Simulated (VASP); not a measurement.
# Mg16O15 (a cell with a defect) (vacancy hop of O) in VASP: notebook

The runs below take Mg16O15 (a cell with a defect) (vacancy hop of O) through single point, with PBE.

Everything below comes from runs of VASP 6.6.1. Logs are shortened: lines on timing, memory, paths and dates and some standing lists are left out, and cuts for length are marked.

**1. The cell of the first run**

The cell holds a defect, 31 atoms: a = 7.369 Å, b = 7.369 Å, c = 7.369 Å, α = 109.47°, β = 109.47°, γ = 109.47°.

**2. Single point, PBE**

The input, INCAR:

```
PREC = Accurate
ENCUT = 520
EDIFF = 1E-6
ISMEAR = -1
SIGMA = 0.01
LREAL = Auto
LASPH = T
NELM = 120
ALGO = Normal
ISIF = 2
LWAVE = F
LCHARG = F
GGA = PE
NBANDS = 82
GGA_COMPAT = F
```

The input, KPOINTS:

```
regular mesh
0
Gamma
  1 1 1
```

The input, POSCAR:

```
Mg16O15
1.0
   -4.2543812300      4.2543812300      4.2543812300
    4.2543812300     -4.2543812300      4.2543812300
    4.2543812300      4.2543812300     -4.2543812300
Mg O
16 15
Direct
    0.0102517846      0.0092987671      0.0091297648
   -0.0026869947      0.2490024854      0.7484432701
    0.0144079707      0.5001777897      0.5000066719
   -0.0026846442      0.7486622209      0.2487508624
    0.2502031300     -0.0033627687      0.7545463903
    0.2501914949      0.2234116899      0.5235411167
    0.2501949032      0.5237412633      0.2232060196
    0.2502018372      0.7547443039     -0.0035854803
    0.5030889063      0.0015478162      0.5016374614
    0.4901511847      0.2492518753      0.2490840484
    0.5030907867      0.5018937854      0.0013319211
    0.4860038131      0.7359774150      0.7358078251
    0.7375522621     -0.0076933632      0.2448269075
    0.7375925735      0.2450265840     -0.0078687119
    0.7628463047      0.5049546300      0.7574674966
    0.7628001170      0.7576211030      0.5047381473
   -0.0071421667     -0.0034420987      0.4973558752
    0.2502011321      0.3832646657      0.3828086652
   -0.0070955089      0.4975711826     -0.0036119236
    0.0008034071      0.7505374642      0.7503877362
    0.2502001919     -0.0110360350      0.2475181332
    0.2502014846      0.2477390819     -0.0112002187
    0.2501999568      0.5036632554      0.7666316965
    0.2502007795      0.7667542760      0.5034124551
    0.4996088468     -0.0000607609     -0.0002110765
    0.5075325607      0.2538984970      0.7546900069
    0.5074868432      0.7548626525      0.2536780184
    0.7502128576     -0.0025611245      0.7526794913
    0.7501824184      0.2528670897      0.4972304750
    0.7501932308      0.4974236876      0.2526649451
    0.7502231999      0.7528893926     -0.0027468154
```

Potentials or basis: VASP PAW PBE potentials, release 64 (Mg, O).

Run with:

```bash
$ cat potpaw_PBE.64/Mg/POTCAR potpaw_PBE.64/O/POTCAR > POTCAR
$ mpirun -np 1 vasp_gam > vasp.out
```

OUTCAR:

```text
PREC = Accurate
   ENCUT = 520
   EDIFF = 1E-6
   ISMEAR = -1
   LREAL = Auto
   LASPH = T
   NELM = 120
   ISIF = 2
   GGA = PE

 ion  position               nearest neighbor table
   1  0.010  0.009  0.009-  21 2.13  22 2.13  31 2.15  28 2.15  20 2.16  18 2.60  10 2.89   8 2.98
                             5 2.98   4 3.01   2 3.01  15 3.03  16 3.03  14 3.06  13 3.06   6 3.11
   2  0.997  0.249  0.748-  23 2.08  22 2.11  17 2.12  19 2.13  29 2.14  28 2.14   7 2.87   6 2.89
                            15 2.95  16 2.96   9 2.97   3 3.01   1 3.01  14 3.03  13 3.03   5 3.04
   3  0.014  0.500  0.500-  23 2.13  24 2.13  29 2.17  30 2.17  20 2.19  18 2.45  12 2.84   8 2.99
                             5 2.99   2 3.01   4 3.01  13 3.06  14 3.06  15 3.06  16 3.06   6 3.10
   4  0.997  0.749  0.249-  24 2.09  21 2.10  19 2.12  17 2.13  30 2.14  31 2.14   6 2.87   7 2.89
                            16 2.95  15 2.96  11 2.97   3 3.01   1 3.01  13 3.03  14 3.03   8 3.04
   5  0.250  0.997  0.755-  24 2.05  22 2.07  20 2.09  25 2.09  26 2.19  17 2.19   6 2.75   8 2.91
                            14 2.93  16 2.93   1 2.98  10 2.98   3 2.99  12 2.99   2 3.04  11 3.04
   6  0.250  0.223  0.524-  18 1.81  17 1.96  26 1.96  21 2.19  23 2.24   5 2.75   4 2.87   9 2.87
                             2 2.89  11 2.89  13 3.10  15 3.10   3 3.10  12 3.10   1 3.11  10 3.11
   7  0.250  0.524  0.223-  18 1.81  19 1.96  27 1.96  22 2.19  24 2.24   8 2.75   2 2.87  11 2.87
                             4 2.89   9 2.89  14 3.10  16 3.10   3 3.10  12 3.10   1 3.11  10 3.11
   8  0.250  0.755  0.996-  23 2.05  21 2.07  20 2.09  25 2.09  27 2.19  19 2.19   7 2.75   5 2.91
                            13 2.93  15 2.93   1 2.98  10 2.98   3 2.99  12 2.99   4 3.04   9 3.04
   9  0.503  0.002  0.502-  24 2.09  21 2.10  27 2.12  26 2.13  28 2.14  29 2.14   6 2.87   7 2.89
[... 16 lines left out ...]
  18  0.250  0.383  0.383-   7 1.81   6 1.81   3 2.45  12 2.45  10 2.60   1 2.60
  19  0.993  0.498  0.996-   7 1.96  15 2.03   4 2.12   2 2.13  14 2.14   8 2.19
  20  0.001  0.751  0.750-  15 2.09  16 2.09   8 2.09   5 2.09   1 2.16   3 2.19
  21  0.250  0.989  0.248-   8 2.07   4 2.10   9 2.10   1 2.13  10 2.13   6 2.19
  22  0.250  0.248  0.989-   5 2.07   2 2.11  11 2.11   1 2.13  10 2.13   7 2.19
  23  0.250  0.504  0.767-   8 2.05   2 2.08  11 2.08   3 2.13  12 2.13   6 2.24
  24  0.250  0.767  0.503-   5 2.05   4 2.09   9 2.09   3 2.13  12 2.13   7 2.24
  25  0.500  1.000  1.000-  13 2.09  14 2.09   8 2.09   5 2.09  10 2.16  12 2.19
  26  0.508  0.254  0.755-   6 1.96  14 2.03  11 2.12   9 2.13  15 2.14   5 2.19
  27  0.507  0.755  0.254-   7 1.96  13 2.03   9 2.12  11 2.13  16 2.14   8 2.19
  28  0.750  0.997  0.753-  14 2.13  16 2.13   9 2.14   2 2.14   1 2.15  12 2.17
  29  0.750  0.253  0.497-  15 2.13  13 2.13   2 2.14   9 2.14  10 2.15   3 2.17
  30  0.750  0.497  0.253-  16 2.13  14 2.13   4 2.14  11 2.14  10 2.15   3 2.17
  31  0.750  0.753  0.997-  13 2.13  15 2.13  11 2.14   4 2.14   1 2.15  12 2.17

  LATTYP: Found a body centered cubic cell.
 ALAT       =     8.5087624600

  Lattice vectors:

 A1 = (  -4.2543812300,   4.2543812300,   4.2543812300)
 A2 = (   4.2543812300,  -4.2543812300,   4.2543812300)
 A3 = (   4.2543812300,   4.2543812300,  -4.2543812300)

Analysis of symmetry for initial positions (statically):
=====================================================================
 Subroutine PRICEL returns:
 Original cell was already a primitive cell.

 Routine SETGRP: Setting up the symmetry group for a
 body centered cubic supercell.

 Subroutine GETGRP returns: Found  1 space group operations
 (whereof  1 operations were pure point group operations)
 out of a pool of 48 trial point group operations.

The static configuration has the point symmetry C_1 .

Analysis of symmetry for dynamics (positions and initial velocities):
=====================================================================
 Subroutine PRICEL returns:
 Original cell was already a primitive cell.

 Routine SETGRP: Setting up the symmetry group for a
 body centered cubic supercell.

 Subroutine GETGRP returns: Found  1 space group operations
 (whereof  1 operations were pure point group operations)
 out of a pool of 48 trial point group operations.

The dynamic configuration has the point symmetry C_1 .

 Subroutine INISYM returns: Found  1 space group operations
 (whereof  1 operations are pure point group operations),
 and found     1 'primitive' translations

----------------------------------------------------------------------------------------

                                     Primitive cell

  volume of cell :     308.0131

  direct lattice vectors                    reciprocal lattice vectors
    -4.254381230  4.254381230  4.254381230     0.000000000  0.117525904  0.117525904
     4.254381230 -4.254381230  4.254381230     0.117525904  0.000000000  0.117525904
     4.254381230  4.254381230 -4.254381230     0.117525904  0.117525904  0.000000000

  length of vectors
     7.368804445  7.368804445  7.368804445     0.166206727  0.166206727  0.166206727

  position of ions in fractional coordinates (direct lattice)
     0.010251785  0.009298767  0.009129765
     0.997313005  0.249002485  0.748443270
     0.014407971  0.500177790  0.500006672
     0.997315356  0.748662221  0.248750862
     0.250203130  0.996637231  0.754546390
     0.250191495  0.223411690  0.523541117
[... 23 lines left out ...]
     0.750193231  0.497423688  0.252664945
     0.750223200  0.752889393  0.997253185

  ion indices of the primitive-cell ions
   primitive index   ion index
                 1           1
                 2           2
                 3           3
                 4           4
                 5           5
                 6           6
[... 23 lines left out ...]
                30          30
                31          31

----------------------------------------------------------------------------------------

 KPOINTS: regular mesh

Automatic generation of k-mesh.
 Grid dimensions read from file:
 generate k-points for:    1    1    1

 Generating k-lattice:

  Cartesian coordinates                     Fractional coordinates (reciprocal lattice)
     0.000000000  0.117525904  0.117525904     1.000000000  0.000000000  0.000000000
     0.117525904  0.000000000  0.117525904     0.000000000  1.000000000  0.000000000
     0.117525904  0.117525904  0.000000000     0.000000000  0.000000000  1.000000000

  Length of vectors
     0.166206727  0.166206727  0.166206727

  Shift w.r.t. Gamma in fractional coordinates (k-lattice)
     0.000000000  0.000000000  0.000000000

 Subroutine IBZKPT returns following result:
 ===========================================

 Found      1 irreducible k-points:

 Following reciprocal coordinates:
            Coordinates               Weight
  0.000000  0.000000  0.000000      1.000000
   k-points           NKPTS =      1   k-points in BZ     NKDIM =      1   number of bands    NBANDS=     82
   number of dos      NEDOS =    301   number of ions     NIONS =     31
   total plane-waves  NPLWV = 175616
   dimension x,y,z NGX =    56 NGY =   56 NGZ =   56
   dimension x,y,z NGXF=   112 NGYF=  112 NGZF=  112
   ions per type =              16  15
   NGX,Y,Z   is equivalent  to a cutoff of  12.63, 12.63, 12.63 a.u.
   NGXF,Y,Z  is equivalent  to a cutoff of  25.27, 25.27, 25.27 a.u.
 SYSTEM =  unknown system
   PREC   = accura    normal or accurate (medium, high low for compatibility)
   ISTART =      0    job   : 0-new  1-cont  2-samecut
   ICHARG =      2    charge: 1-file 2-atom 10-const
   ISPIN  =      1    spin polarized calculation?
   LNONCOLLINEAR =      F non collinear calculations
   LSORBIT =      F    spin-orbit coupling
   LASPH  =      T    aspherical Exc in radial PAW
   ENCUT  =  520.0 eV  38.22 Ry    6.18 a.u.  13.70 13.70 13.70*2*pi/ulx,y,z
   NELM   =    120;   NELMIN=  2; NELMDL= -5     # of ELM steps
   EDIFF  = 0.1E-05   stopping-criterion for ELM
   LREAL  =      T    real-space projection
   EDIFFG = 0.1E-04   stopping-criterion for IOM
   NSW    =      0    number of steps for IOM
   IBRION =     -1    ionic relax: 0-MD 1-quasi-New 2-CG
   NFREE  =      0    steps in history (QN), initial steepest desc. (CG)
   ISIF   =      2    stress and relaxation
   ISYM   =      2    0-nonsym 1-usesym 2-fastsym
   POTIM  = 0.5000    time-step for ionic-motion
   TEBEG  =    0.0;   TEEND  =   0.0 temperature during run
   PSTRESS=    0.0 pullay stress
   NELECT =     122.0000    total number of electrons
   NUPDOWN=      -1.0000    fix difference up-down
   EMIN   =  10.00;   EMAX   =-10.00  energy-range for DOS
   EFERMI =   0.00;   METHOD = LEGACY
   ISMEAR =    -1;   SIGMA  =   0.01  broadening in eV -4-tet -1-fermi 0-gaus
   EFERMI_NEDOS =   21; number of points for ismear=-14 and -15
   IALGO  =     38    algorithm
   IMIX   =      4    mixing-type and parameters
     AMIX     =   0.40;   BMIX     =  1.00
     AMIX_MAG =   1.60;   BMIX_MAG =  1.00
  volume/ion in A,a.u.               =       9.94        67.05
  Fermi-wavevector in a.u.,A,eV,Ry     =   1.202278  2.271977 19.666858  1.445473
  Thomas-Fermi vector in A             =   2.338064
   LORBIT       =      0    0 simple, 1 ext, 2 COOP (PROOUT), +10 PAW based schemes
   GGA     = PE    functional components
   LHFCALC =     F    Hartree Fock is set to
   AEXX    =    0.0000 exact exchange contribution
   IVDW    =     0    specifies the selected vdW correction
   LEPSILON=     F    determine dielectric tensor
   LRPA    =     F    only Hartree local field effects (RPA)
 non-spin polarized calculation
  energy-cutoff  :      520.00
  volume of cell :      308.01
 maximum number of plane-waves:      4196
 NGX is ok and might be reduce to    54
   NGX = 27   NGY = 27   NGZ = 27

 number of electron     122.0000007 magnetization

 Free energy of the ion-electron system (eV)
  ---------------------------------------------------
  ext. energy  EPLUGINS =         0.00000000
  ---------------------------------------------------
  free energy    TOTEN  =      -175.86347266 eV

  energy without entropy =     -175.86347266  energy(sigma->0) =     -175.86347266

 E-fermi :   5.4924     XC(G=0): -10.8214

 val. band max:        5.2307995491   @ k =   0.0000   0.0000   0.0000
 cond. band min:       7.7765630876   @ k =   0.0000   0.0000   0.0000
 fundamental gap:      2.5457635386
 Fermi energy:         5.4923849913

 k-point     1 :       0.0000    0.0000    0.0000
  band No.  band energies     occupation
      1     -14.3394      2.00000
      2     -13.5426      2.00000
      3     -13.4883      2.00000
      4     -13.4043      2.00000
      5     -13.3412      2.00000
      6     -13.2012      2.00000
[... 65 lines left out ...]
     72      11.9632      0.00000
     73      11.9678      0.00000
 [bands above 73 left out]

------------------------ aborting loop because EDIFF is reached ----------------------------------------

  FORCE on cell =-STRESS in cart. coord.  units (eV):
  Direction    XX          YY          ZZ          XY          YZ          ZX
  --------------------------------------------------------------------------------------
  -------------------------------------------------------------------------------------
  Total        8.1981318     13.7046504     13.7052407      0.0035435     -5.4763467     -0.0020934
  in kB       42.6438372     71.2868361     71.2899070      0.0184321    -28.4860552     -0.0108889
  external PRESSURE =      61.7401934 kB  Pullay stress =       0.0000000 kB

 VOLUME and BASIS-vectors are now :
 -----------------------------------------------------------------------------
  energy-cutoff  :      520.00
  volume of cell :      308.01
      direct lattice vectors                 reciprocal lattice vectors
    -4.254381230  4.254381230  4.254381230     0.000000000  0.117525904  0.117525904
     4.254381230 -4.254381230  4.254381230     0.117525904  0.000000000  0.117525904
     4.254381230  4.254381230 -4.254381230     0.117525904  0.117525904  0.000000000

 POSITION                                       TOTAL-FORCE (eV/Angst)
 -----------------------------------------------------------------------------------
      0.03479      0.04290      0.04433        -0.015614      0.000514      0.005680
      0.00056      6.36776      2.11814         0.000439      0.004334     -0.001699
      4.19387      0.06057      0.06203         0.022564      0.003613      0.009590
      0.00042      2.11615      6.36977         0.000682      0.004866     -0.000983
      6.38574      0.03451      2.09441        -0.005529      0.003384     -0.003890
      2.11341      2.34127     -0.21246         0.000597     -0.001732      0.002815
[... 23 lines left out ...]
     -0.00045      2.15031      4.23290         0.000743      0.000452      0.002289
      4.25404      4.23135      2.15212         0.000182     -0.000444     -0.002547
 -----------------------------------------------------------------------------------
    total drift:                               -0.008090     -0.002030     -0.002091

  FREE ENERGIE OF THE ION-ELECTRON SYSTEM (eV)
  ---------------------------------------------------
  free  energy   TOTEN  =      -175.8634726601 eV

  energy  without entropy=     -175.8634726601  energy(sigma->0) =     -175.86347266
```

Run time: 62 s. Hardware: 1 thread of Intel Xeon Platinum 8488C (Sapphire Rapids), shared host; peak memory 0.38 GiB.

Results:

```
Free energy            : -175.8635 eV
Pressure               : 6.2 GPa
Largest force          : 0.067 eV/Å
Band gap on the k mesh : 2.55 eV
```

Forces on the atoms (eV/Å):
```
Mg  -0.016  0.001  0.006
Mg   0.000  0.004 -0.002
Mg   0.023  0.004  0.010
Mg   0.001  0.005 -0.001
Mg  -0.006  0.003 -0.004
Mg   0.001 -0.002  0.003
Mg  -0.002 -0.034  0.035
Mg  -0.004 -0.002  0.002
Mg   0.001  0.001 -0.005
Mg  -0.016 -0.005  0.000
Mg   0.000  0.001 -0.005
Mg   0.022 -0.010 -0.004
Mg  -0.001  0.001 -0.008
Mg   0.000 -0.008  0.000
Mg  -0.001  0.008 -0.001
Mg   0.000  0.000  0.009
O   -0.001  0.007  0.002
O   -0.006  0.047 -0.047
O   -0.002 -0.003  0.005
O    0.003  0.000  0.003
O    0.012  0.003 -0.004
O    0.003 -0.006  0.006
O   -0.014 -0.006  0.006
O    0.001  0.002 -0.002
O    0.003 -0.005 -0.002
O   -0.002 -0.003 -0.006
O   -0.002 -0.005  0.003
O    0.001 -0.002  0.000
O    0.000  0.003  0.001
O    0.001  0.000  0.002
O    0.000  0.000 -0.003
```

Stress tensor (GPa, compression positive):
```
 4.26  0.00  0.00
 0.00  7.13 -2.85
 0.00 -2.85  7.13
```

Levels at points of the mesh, in eV from the valence-band top:
```tsv
k point	band 57	band 58	band 59	band 60	band 61	band 62	band 63	band 64	band 65	band 66
(0.00, 0.00, 0.00)	-2.68	-2.67	-2.46	-1.84	0.00	2.55	3.97	4.55	4.64	4.79
```

Caveat: the k points lie up to 1.04 Å⁻¹ apart.

**3. Single point, PBE**

The input, INCAR:

```
SYSTEM = Mg16O15
ALGO     = Normal         ! electronic algorithm
EDIFF    = 1E-6           ! SCF threshold, eV
ENCUT    = 520            ! plane-wave cutoff, eV
GGA      = PE             ! functional
GGA_COMPAT= .False.      
ISIF     = 2              ! what is computed and relaxed
ISMEAR   = -1             ! smearing method
LASPH    = .True.         ! aspherical terms in the spheres
LCHARG   = .False.        ! write CHGCAR
LREAL    = Auto         
LWAVE    = .False.        ! write WAVECAR
NBANDS   = 82             ! bands
NELECT   = 120.0        
NELM     = 120            ! most SCF steps
PREC     = Accurate       ! precision mode
SIGMA    = 0.01           ! smearing width, eV
```

The input, KPOINTS:

```
k-points
0
Gamma
  1 1 1
  0 0 0
```

The input, POSCAR:

```
Mg16O15
1.0
   -4.2543812300      4.2543812300      4.2543812300
    4.2543812300     -4.2543812300      4.2543812300
    4.2543812300      4.2543812300     -4.2543812300
Mg O
16 15
Direct
    0.0112077403     -0.0000776846     -0.0007001018
   -0.0015420574      0.2504274870      0.7495634095
    0.0155532606      0.5126243705      0.5120086523
   -0.0015580409      0.7501362307      0.2498633626
    0.2495223024     -0.0006208894      0.7527034666
    0.2495225375      0.2243451981      0.5232274401
    0.2495220674      0.5238573789      0.2238066944
    0.2495243004      0.7532807538     -0.0011834859
    0.5006039386      0.0012174508      0.5009444111
    0.4878382749      0.2382378177      0.2376149304
    0.5005881901      0.5014923169      0.0006284110
    0.4834929896      0.7465950577      0.7459791045
    0.7290230547     -0.0169348951      0.2467285942
    0.7290286959      0.2473305619     -0.0175288711
    0.7700222013      0.5035650037      0.7672277879
    0.7700164426      0.7678242319      0.5029651515
   -0.0094627157      0.0013578943      0.4914785222
    0.2495221849      0.3847144653      0.3839436129
   -0.0094945652      0.4920448796      0.0007646235
   -0.0097336129      0.7458209146      0.7451845118
    0.2495230076     -0.0129699237      0.2436083990
    0.2495231251      0.2442220017     -0.0135467409
    0.2495232427      0.5083819204      0.7695456338
    0.2495230076      0.7701299726      0.5077768971
    0.5087798632      0.0050778242      0.0044416565
    0.5085081433      0.2603443227      0.7504634229
    0.5085389350      0.7510620998      0.2597813737
    0.7496992694     -0.0032050489      0.7540419691
    0.7493479845      0.2544692028      0.4960190180
    0.7493458690      0.4966191053      0.2538658248
    0.7496976241      0.7546445244     -0.0038057238
```

Potentials or basis: VASP PAW PBE potentials, release 64 (Mg, O).

Run with:

```bash
$ cat potpaw_PBE.64/Mg/POTCAR potpaw_PBE.64/O/POTCAR > POTCAR
$ mpirun -np 1 vasp_gam > vasp.out
```

Run time: 86 s. Hardware: 1 thread of Intel Xeon Platinum 8488C (Sapphire Rapids), shared host; peak memory 0.39 GiB.

The run converged. Its results:

```
Free energy   : -186.5636 eV
Largest force : 0.065 eV/Å
```

Forces on the atoms (eV/Å):
```
Mg  -0.033  0.007  0.005
Mg  -0.004  0.000  0.009
Mg   0.032  0.014  0.012
Mg  -0.005  0.008  0.001
Mg  -0.001  0.002 -0.002
Mg  -0.021  0.014 -0.014
Mg  -0.024 -0.043  0.043
Mg  -0.003 -0.003  0.003
Mg  -0.005 -0.001 -0.008
Mg  -0.033 -0.005 -0.007
Mg  -0.004 -0.009  0.000
Mg   0.032 -0.012 -0.014
Mg   0.000  0.007 -0.017
Mg   0.000 -0.016  0.007
Mg   0.000  0.017 -0.007
Mg   0.000 -0.007  0.016
O    0.002  0.001  0.001
O    0.015  0.034 -0.034
O    0.002  0.000  0.006
O   -0.002  0.015  0.012
O    0.027  0.001 -0.001
O    0.024 -0.001  0.001
O   -0.010  0.004 -0.004
O   -0.009 -0.007  0.007
O   -0.002 -0.012 -0.015
O    0.002 -0.001 -0.001
O    0.002 -0.006  0.000
O    0.004 -0.001 -0.002
O    0.004  0.002  0.002
O    0.004  0.002  0.001
O    0.004 -0.002 -0.002
```

Levels at points of the mesh, in eV from the Fermi level:
| k point | band 58 | band 59 | band 60 | band 61 | band 62 | band 63 |
| --- | --- | --- | --- | --- | --- | --- |
| (0.00, 0.00, 0.00) | -1.20 | -0.97 | -0.32 | 1.70 | 4.32 | 5.59 |

Caveat: the k points lie up to 1.04 Å⁻¹ apart; the cell carries a net charge on a neutralising background, which shifts energy and pressure; the cell is charged against a uniform background, so pressure and absolute levels hang on convention.
